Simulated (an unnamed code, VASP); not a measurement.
**One calculation of LaIr5, two programs**

Contents of INCAR:

```
PREC     = Accurate       # precision mode
ENCUT    = 560            # plane-wave cutoff, eV
EDIFF    = 1E-6           # SCF threshold, eV
ISMEAR   = -1             # smearing method
SIGMA    = 0.1            # smearing width, eV
LREAL    = F              # projectors in reciprocal space
LASPH    = T              # aspherical terms in the spheres
NELM     = 200            # most SCF steps
ALGO     = Normal         # electronic algorithm
ISIF     = 2              # what is computed and relaxed
LWAVE    = F              # write WAVECAR
LCHARG   = F              # write CHGCAR
GGA      = CA             # functional
NBANDS   = 57             # bands
GGA_COMPAT= F            
LMAXMIX  = 6              # l up to which the mixer works
```

The input KPOINTS:

```
Automatic mesh
0
Gamma
  5 5 6
```

File POSCAR:

```
LaIr5
1.0
    5.4790801092      0.0000000000      0.0000000000
   -2.7395400546      4.7450227681      0.0000000000
    0.0000000000      0.0000000000      4.2866043640
La Ir
1 5
Direct
    0.0000000000      0.0000000000      0.0000000000
    0.5000000000      0.0000000000      0.5000000000
    0.5000000000      0.5000000000      0.5000000000
    0.0000000000      0.5000000000      0.5000000000
    0.3333333333      0.6666666667      0.0000000000
    0.6666666667      0.3333333333      0.0000000000
```

Input for the unnamed code:

```yaml
crystal:
  lattice:
    - [5.4790801092034025, 0.0, 0.0]
    - [-2.7395400546017012, 4.745022768065962, 0.0]
    - [0.0, 0.0, 4.286604363987731]
  atoms:
    - { symbol: La, position: [0.0, 0.0, 0.0] }
    - { symbol: Ir, position: [0.5, 0.0, 0.5] }
    - { symbol: Ir, position: [0.5, 0.5, 0.5] }
    - { symbol: Ir, position: [0.0, 0.5, 0.5] }
    - { symbol: Ir, position: [0.3333333333333333, 0.6666666666666666, 0.0] }
    - { symbol: Ir, position: [0.6666666666666666, 0.3333333333333333, 0.0] }
basis:
  ecutwfc: 420.0
kpoints:
  mp_grid:
    grid: [5, 5, 6]
hamiltonian:
  xc: lda
  pseudopotentials:
    kind: paw
scf:
  occupations:
    method: fermi_dirac
    width: 0.1
output:
  stress: true
```

Alike in both runs: task single point; functional LDA; k mesh 5 × 5 × 6; occupations fermi-dirac, width 0.1 eV; no spin polarisation.

|  | VASP | unnamed code |
| --- | --- | --- |
| version | VASP 6.6.1 | unnamed code |
| potentials or method | VASP PAW LDA potentials, release 64 (La, Ir_sv_GW), cutoff 560 eV | plane waves, PAW |
| valence electrons in the cell | 96 | 96 |

```tsv
	VASP	unnamed code	unnamed code less VASP
pressure (GPa)	-16.5	-15.9	+0.61
traceless stress, the component that is largest in VASP (GPa)	2.70	2.44	-0.268
```

LDA's correlation is that of Perdew and Zunger in VASP and of Perdew and Wang (1992) in the unnamed code.

Neither program's run includes spin-orbit coupling.
